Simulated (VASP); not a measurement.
# SnH (P4/mmm) in VASP: a series of runs

SnH is run at these levels: PBE; tasks: single point, relaxation of cell and atoms.

All numbers are computed with VASP 6.6.1; they aren't measurements. Logs are shortened: lines on timing, memory, paths and dates and some standing lists are left out, and cuts for length are marked.

### 1 The cell of the first run

Symmetry: P4/mmm, No. 123, tetragonal system. Conventional cell: a = 3.083 Å, b = 3.083 Å, c = 3.966 Å, α = 90.00°, β = 90.00°, γ = 90.00°. Sn (site symmetry 4/mmm) has 2 H at 1.98 Å within 2.6 Å. H (site symmetry 4/mmm) has 2 Sn at 1.98 Å within 2.6 Å.

The cell was generated, and may not be a known phase.

### 2 Single point, PBE

File INCAR:

```
SYSTEM = SnH
ALGO = Normal ; EDIFF = 1E-6
ENCUT = 500 ; GGA = PE
GGA_COMPAT = .False. ; ISIF = 2
ISMEAR = 0 ; LASPH = .True.
LCHARG = .True. ; LELF = .True.
LREAL = .False. ; LVHAR = .True.
LWAVE = .False. ; NBANDS = 14
NELM = 120 ; PREC = Accurate
SIGMA = 0.1
```

File KPOINTS:

```
k-points
0
Gamma
  6 6 4
  0 0 0
```

File POSCAR:

```
SnH
1.0
    3.0831293320      0.0000000000      0.0000000000
    0.0000000000      3.0831293320      0.0000000000
    0.0000000000      0.0000000000      3.9661436600
Sn H
1 1
Direct
    0.5000000000      0.5000000000      0.5000000000
    0.5000000000      0.5000000000      0.0000000000
```

Potentials or basis: VASP PAW PBE potentials, release 64 (Sn_d, H).

The run is started by

```
> cat potpaw_PBE.64/Sn_d/POTCAR potpaw_PBE.64/H/POTCAR > POTCAR
> mpirun -np 1 vasp_std > vasp.out
```

OUTCAR:

```text
SYSTEM = SnH
   EDIFF = 1E-6
   ENCUT = 500
   GGA = PE
   ISIF = 2
   ISMEAR = 0
   LASPH = .True.
   LREAL = .False.
   NELM = 120
   PREC = Accurate

 ion  position               nearest neighbor table
   1  0.500  0.500  0.500-   2 1.98   2 1.98
   2  0.500  0.500  0.000-   1 1.98   1 1.98

  LATTYP: Found a simple tetragonal cell.
 ALAT       =     3.0831293320
 C/A-ratio  =     1.2864019744

  Lattice vectors:

 A1 = (   3.0831293320,   0.0000000000,   0.0000000000)
 A2 = (   0.0000000000,   3.0831293320,   0.0000000000)
 A3 = (   0.0000000000,   0.0000000000,   3.9661436600)

Analysis of symmetry for initial positions (statically):
=====================================================================
 Subroutine PRICEL returns:
 Original cell was already a primitive cell.

 Routine SETGRP: Setting up the symmetry group for a
 simple tetragonal supercell.

 Subroutine GETGRP returns: Found 16 space group operations
 (whereof 16 operations were pure point group operations)
 out of a pool of 16 trial point group operations.

The static configuration has the point symmetry D_4h.

Analysis of symmetry for dynamics (positions and initial velocities):
=====================================================================
 Subroutine PRICEL returns:
 Original cell was already a primitive cell.

 Routine SETGRP: Setting up the symmetry group for a
 simple tetragonal supercell.

 Subroutine GETGRP returns: Found 16 space group operations
 (whereof 16 operations were pure point group operations)
 out of a pool of 16 trial point group operations.

The dynamic configuration has the point symmetry D_4h.

 Subroutine INISYM returns: Found 16 space group operations
 (whereof 16 operations are pure point group operations),
 and found     1 'primitive' translations

----------------------------------------------------------------------------------------

                                     Primitive cell

  volume of cell :      37.7009

  direct lattice vectors                    reciprocal lattice vectors
     3.083129332  0.000000000  0.000000000     0.324345784  0.000000000  0.000000000
     0.000000000  3.083129332  0.000000000     0.000000000  0.324345784  0.000000000
     0.000000000  0.000000000  3.966143660     0.000000000  0.000000000  0.252134084

  length of vectors
     3.083129332  3.083129332  3.966143660     0.324345784  0.324345784  0.252134084

  position of ions in fractional coordinates (direct lattice)
     0.500000000  0.500000000  0.500000000
     0.500000000  0.500000000  0.000000000

  ion indices of the primitive-cell ions
[... 87 lines left out ...]
   NUPDOWN=      -1.0000    fix difference up-down
   EMIN   =  10.00;   EMAX   =-10.00  energy-range for DOS
   EFERMI =   0.00;   METHOD = LEGACY
   ISMEAR =     0;   SIGMA  =   0.10  broadening in eV -4-tet -1-fermi 0-gaus
   EFERMI_NEDOS =   21; number of points for ismear=-14 and -15
   IALGO  =     38    algorithm
   IMIX   =      4    mixing-type and parameters
     AMIX     =   0.40;   BMIX     =  1.00
     AMIX_MAG =   1.60;   BMIX_MAG =  1.00
  volume/ion in A,a.u.               =      18.85       127.21
  Fermi-wavevector in a.u.,A,eV,Ry     =   1.204078  2.275377 19.725777  1.449804
  Thomas-Fermi vector in A             =   2.339813
   LORBIT       =      0    0 simple, 1 ext, 2 COOP (PROOUT), +10 PAW based schemes
   GGA     = PE    functional components
   LHFCALC =     F    Hartree Fock is set to
   AEXX    =    0.0000 exact exchange contribution
   IVDW    =     0    specifies the selected vdW correction
   LEPSILON=     F    determine dielectric tensor
   LRPA    =     F    only Hartree local field effects (RPA)
 non-spin polarized calculation
 Gauss-broadening in eV      SIGMA  =   0.10
  energy-cutoff  :      500.00
  volume of cell :       37.70
 maximum number of plane-waves:       972
 NGX is ok and might be reduce to    24

 number of electron      14.9999997 magnetization

 Free energy of the ion-electron system (eV)
  ---------------------------------------------------
  ext. energy  EPLUGINS =         0.00000000
  ---------------------------------------------------
  free energy    TOTEN  =        -6.59994169 eV

  energy without entropy =       -6.59575989  energy(sigma->0) =       -6.59785079

 E-fermi :   4.7100     XC(G=0):  -9.0911

 val. band max:        4.6771191176   @ k =   0.3333   0.1667   0.5000
 cond. band min:       4.8101258709   @ k =   0.5000   0.5000   0.2500
 fundamental gap:      0.1330067533
 Fermi energy:         4.7099725791

 k-point     1 :       0.0000    0.0000    0.0000
  band No.  band energies     occupation
      1     -16.6330      2.00000
      2     -16.5570      2.00000
      3     -16.3239      2.00000
      4     -16.3239      2.00000
      5     -16.2703      2.00000
      6      -5.5296      2.00000
      7       4.4668      1.99942
      8       5.2675      0.00000
      9      10.9050      0.00000
     10      10.9050      0.00000
     11      13.6733      0.00000
     12      14.3090      0.00000
     13      21.1995      0.00000
     14      21.3641      0.00000
[... 377 lines left out ...]
      1     -16.5325      2.00000
      2     -16.4445      2.00000
      3     -16.3631      2.00000
      4     -16.3212      2.00000
      5     -16.2683      2.00000
      6      -0.9755      2.00000
      7      -0.3042      2.00000
      8       1.9678      2.00000
      9       7.6570      0.00000
     10      14.3638      0.00000
     11      14.6495      0.00000
     12      18.1997      0.00000
     13      19.1487      0.00000
     14      20.1232      0.00000

 [... further k-points ...]

------------------------ aborting loop because EDIFF is reached ----------------------------------------

  FORCE on cell =-STRESS in cart. coord.  units (eV):
  Direction    XX          YY          ZZ          XY          YZ          ZX
  --------------------------------------------------------------------------------------
  -------------------------------------------------------------------------------------
  Total       -0.0839338     -0.0839338     -0.3137650      0.0000000      0.0000000      0.0000000
  in kB       -3.5669388     -3.5669388    -13.3340831      0.0000000      0.0000000      0.0000000
  external PRESSURE =      -6.8226535 kB  Pullay stress =       0.0000000 kB

 VOLUME and BASIS-vectors are now :
 -----------------------------------------------------------------------------
  energy-cutoff  :      500.00
  volume of cell :       37.70
      direct lattice vectors                 reciprocal lattice vectors
     3.083129332  0.000000000  0.000000000     0.324345784  0.000000000  0.000000000
     0.000000000  3.083129332  0.000000000     0.000000000  0.324345784  0.000000000
     0.000000000  0.000000000  3.966143660     0.000000000  0.000000000  0.252134084

 POSITION                                       TOTAL-FORCE (eV/Angst)
 -----------------------------------------------------------------------------------
      1.54156      1.54156      1.98307         0.000000      0.000000      0.000000
      1.54156      1.54156      0.00000         0.000000      0.000000      0.000000
 -----------------------------------------------------------------------------------
    total drift:                                0.000000      0.000000     -0.000000

  FREE ENERGIE OF THE ION-ELECTRON SYSTEM (eV)
  ---------------------------------------------------
  free  energy   TOTEN  =        -6.5999416870 eV

  energy  without entropy=       -6.5957598936  energy(sigma->0) =       -6.59785079
```

OSZICAR:

```text
N       E                     dE             d eps       ncg     rms          rms(c)
DAV:   1     0.859008166096E+02    0.85901E+02   -0.73140E+03   854   0.135E+03
DAV:   2    -0.766845343787E-01   -0.85978E+02   -0.81947E+02   876   0.319E+02
DAV:   3    -0.663629403105E+01   -0.65596E+01   -0.65301E+01  1068   0.760E+01
DAV:   4    -0.678202459679E+01   -0.14573E+00   -0.14571E+00   972   0.125E+01
DAV:   5    -0.678674314882E+01   -0.47186E-02   -0.47185E-02  1088   0.221E+00    0.300E+00
DAV:   6    -0.662158974788E+01    0.16515E+00   -0.12909E-01   978   0.355E+00    0.148E+00
DAV:   7    -0.659817304537E+01    0.23417E-01   -0.77992E-02   980   0.204E+00    0.380E-01
DAV:   8    -0.660045095660E+01   -0.22779E-02   -0.17577E-02   906   0.118E+00    0.125E-01
DAV:   9    -0.659978177597E+01    0.66918E-03   -0.15983E-03  1028   0.444E-01    0.525E-02
DAV:  10    -0.659993095323E+01   -0.14918E-03   -0.44947E-04   872   0.149E-01    0.233E-02
DAV:  11    -0.659994413687E+01   -0.13184E-04   -0.29970E-05   974   0.509E-02    0.100E-02
DAV:  12    -0.659994153513E+01    0.26017E-05   -0.62944E-06   966   0.162E-02    0.218E-03
DAV:  13    -0.659994168701E+01   -0.15189E-06   -0.11817E-06   910   0.745E-03
   1 F= -.65999417E+01 E0= -.65978508E+01  d E =-.418179E-02
```

It took 9.9 s on 1 thread of Intel Xeon (Emerald Rapids), shared host; peak memory 0.15 GiB.

Results:

```yaml
Free_energy: -6.5999 eV
Pressure: -0.7 GPa
Band_gap_on_the_k_mesh: zero (an odd number of electrons rules out a gap without spin polarisation)
```

Levels at points of the mesh, in eV from the Fermi level:
```csv
k point,band 3,band 4,band 5,band 6,band 7,band 8,band 9,band 10,band 11,band 12
"(0.00, 0.00, 0.00)",-21.03,-21.03,-20.98,-10.24,-0.24,0.56,6.20,6.20,8.96,9.60
"(0.50, 0.00, 0.00)",-21.07,-21.02,-21.02,-7.75,-3.53,1.61,2.81,7.84,8.58,8.67
"(0.50, 0.50, 0.00)",-21.13,-21.10,-20.86,-5.49,-1.17,-1.17,3.87,4.15,4.99,10.41
"(0.00, 0.00, 0.50)",-21.04,-21.04,-20.98,-8.70,-6.41,6.94,7.06,7.06,10.64,11.72
"(0.50, 0.00, 0.50)",-21.07,-21.03,-20.98,-5.69,-5.01,-2.74,2.95,9.65,9.94,13.49
"(0.50, 0.50, 0.50)",-21.14,-21.02,-20.86,-3.88,-2.37,-0.43,-0.43,5.03,5.82,5.82
```

Caveat: the k points lie up to 0.40 Å⁻¹ apart, too coarse for converged energies and pressures of a metal; spin-orbit coupling is left out, which moves the levels of the heavy elements; an odd number of electrons without spin polarisation forces a metal; a magnetic or distorted state may lie lower.

### 3 Relaxation of cell and atoms, PBE

This run uses another cell than the first one, of 14.50 Å³/atom.

File INCAR:

```
PREC = Accurate
ENCUT = 500
EDIFF = 1E-7
ISMEAR = 0
SIGMA = 0.2
LREAL = False
LASPH = True
NELM = 120
ALGO = Normal
ISIF = 3
LWAVE = False
LCHARG = False
GGA = PE
IBRION = 2
NSW = 36
EDIFFG = -0.08
GGA_COMPAT = False
NELMIN = 4
```

File KPOINTS:

```
Automatic mesh
0
Gamma
  7 7 6
```

File POSCAR:

```
SnH
1.0
    2.8726136900      0.0000000000      0.0000000000
    0.0000000000      2.8726136900      0.0000000000
    0.0000000000      0.0000000000      3.5143474900
Sn H
1 1
Direct
    0.0000000000      0.0000000000      0.0000000000
    0.5000000000      0.5000000000      0.5000000000
```

Potentials or basis: VASP PAW PBE potentials, release 64 (Sn_d, H).

The run is started by

```
> cat potpaw_PBE.64/Sn_d/POTCAR potpaw_PBE.64/H/POTCAR > POTCAR
> mpirun -np 1 vasp_std > vasp.out
```

Run time: 51 s. Hardware: 1 thread of Intel Xeon (Emerald Rapids), shared host; peak memory 0.15 GiB.

Results (log left out):

- Free energy: -5.9733 eV
- Relaxed volume: 15.37 Å³/atom
- Relaxed cell: a = 3.127 Å, b = 3.127 Å, c = 3.145 Å, α = 90.00°, β = 90.00°, γ = 90.00°
- Space group after relaxing (to 0.1 Å): Pm-3m (No. 221)
- Energy gained by relaxing: 127.0 meV/atom
- Ionic steps: 8
- Pressure after relaxing: -0.2 GPa
- Band gap on the k mesh: zero (an odd number of electrons rules out a gap without spin polarisation)

Stress tensor (GPa, compression positive):
```
-0.30  0.00  0.00
 0.00 -0.30  0.00
 0.00  0.00  0.05
```

Step by step:
| step | energy change (eV) | largest force (eV/Å) | pressure (GPa) | volume (Å³) |
| --- | --- | --- | --- | --- |
| 1 | 0.0000 | 0.0000 | 6.66 | 29.00 |
| 2 | -0.1679 | 0.0000 | -0.44 | 31.54 |
| 3 | -0.1987 | 0.0000 | -3.15 | 33.03 |
| 4 | -0.2431 | 0.0000 | -2.05 | 31.88 |
| 5 | -0.2522 | 0.0000 | -1.02 | 31.23 |
| 6 | -0.2527 | 0.0000 | -0.63 | 31.04 |
| 7 | -0.2527 | 0.0000 | -0.71 | 31.08 |
| 8 | -0.2540 | 0.0000 | -0.18 | 30.74 |

Final structure:
```
Sn H
1.0
     3.12661    0.00000    0.00000
     0.00000    3.12661    0.00000
     0.00000    0.00000    3.14476
Sn H
1 1
Direct
  0.00000 0.00000 0.00000
  0.50000 0.50000 0.50000
```

Levels at points of the mesh, in eV from the Fermi level:
```csv
k point,band 3,band 4,band 5,band 6,band 7,band 8,band 9,band 10,band 11
"(0.00, 0.00, 0.00)",-21.32,-21.31,-21.31,-11.18,1.43,4.47,4.63,4.63,8.07
"(0.00, 0.00, 0.50)",-21.39,-21.39,-21.31,-7.85,-6.38,4.15,7.22,7.22,10.96
```

Caveat: spin-orbit coupling is left out, which moves the levels of the heavy elements; an odd number of electrons without spin polarisation forces a metal; a magnetic or distorted state may lie lower.

### 4 Single point, PBE

This run uses another cell than the first one, of 17.25 Å³/atom.

File INCAR:

```
ALGO = Normal
EDIFF = 1E-6
ENCUT = 500
GGA = PE
GGA_COMPAT = False
ISIF = 2
ISMEAR = 0
LASPH = True
LCHARG = False
LREAL = False
LWAVE = False
NBANDS = 14
NELM = 120
PREC = Accurate
SIGMA = 0.2
```

File KPOINTS:

```
k-points
0
Gamma
  5 5 8
```

File POSCAR:

```
SnH
1.0
    3.3195005408      0.0000000000      0.0000000000
    0.0000000000      3.3195005408      0.0000000000
    0.0000000000      0.0000000000      3.1307130633
Sn H
1 1
Direct
    0.0000000000      0.0000000000      0.0639542474
    0.5000000000      0.5000000000      1.0639855126
```

The run is started by

```
> cat potpaw_PBE.64/Sn_d/POTCAR potpaw_PBE.64/H/POTCAR > POTCAR
> mpirun -np 1 vasp_std > vasp.out
```

Run time: 7.8 s. Hardware: 1 thread of Intel Xeon (Emerald Rapids), shared host; peak memory 0.14 GiB.

It converged, with:

| Quantity | Value |
| --- | --- |
| Free energy | -6.3140 eV |
| Pressure | 0.0 GPa |
| Band gap on the k mesh | zero (an odd number of electrons rules out a gap without spin polarisation) |

Stress tensor (GPa, compression positive):
```
-0.09  0.00  0.00
 0.00 -0.09  0.00
 0.00  0.00  0.25
```

Levels at points of the mesh, in eV from the Fermi level:
| k point | band 4 | band 5 | band 6 | band 7 | band 8 | band 9 | band 10 | band 11 |
| --- | --- | --- | --- | --- | --- | --- | --- | --- |
| (0.00, 0.00, 0.00) | -21.46 | -21.46 | -10.97 | 0.82 | 3.25 | 3.25 | 5.03 | 7.02 |
| (0.00, 0.00, 0.50) | -21.51 | -21.46 | -8.67 | -4.21 | 2.80 | 5.40 | 5.40 | 9.25 |

Caveat: the k points lie up to 0.38 Å⁻¹ apart, too coarse for converged energies and pressures of a metal; spin-orbit coupling is left out, which moves the levels of the heavy elements; an odd number of electrons without spin polarisation forces a metal; a magnetic or distorted state may lie lower.

### 5 Summary

```tsv
task	cell	k mesh	smearing	gap on the mesh (eV)	pressure (GPa)
single point	a = 3.083, b = 3.083, c = 3.966 Å, 2 atoms, atomic positions A	6 × 6 × 4	gaussian 0.1 eV	none	-0.7
relaxation of cell and atoms	relaxed from a = 2.873, b = 2.873, c = 3.514 Å, 2 atoms, atomic positions B	7 × 7 × 6	gaussian 0.2 eV	none	-0.2
single point	a = 3.320, b = 3.320, c = 3.131 Å, 2 atoms, atomic positions C	5 × 5 × 8	gaussian 0.2 eV	none	0.0
```

Alike in all rows: level PBE; potentials or basis VASP PAW PBE potentials, release 64 (Sn_d, H); no spin polarisation; cutoff (eV) 500.

Caveats: some runs use coarse meshes; spin-orbit coupling is left out, which moves the levels of the heavy elements; an odd number of electrons without spin polarisation forces a metal; a magnetic or distorted state may lie lower.

Absolute energies hang on the potentials; compare differences alone.

The gap in the log of VASP goes by the Fermi energy; the results here count the filled bands.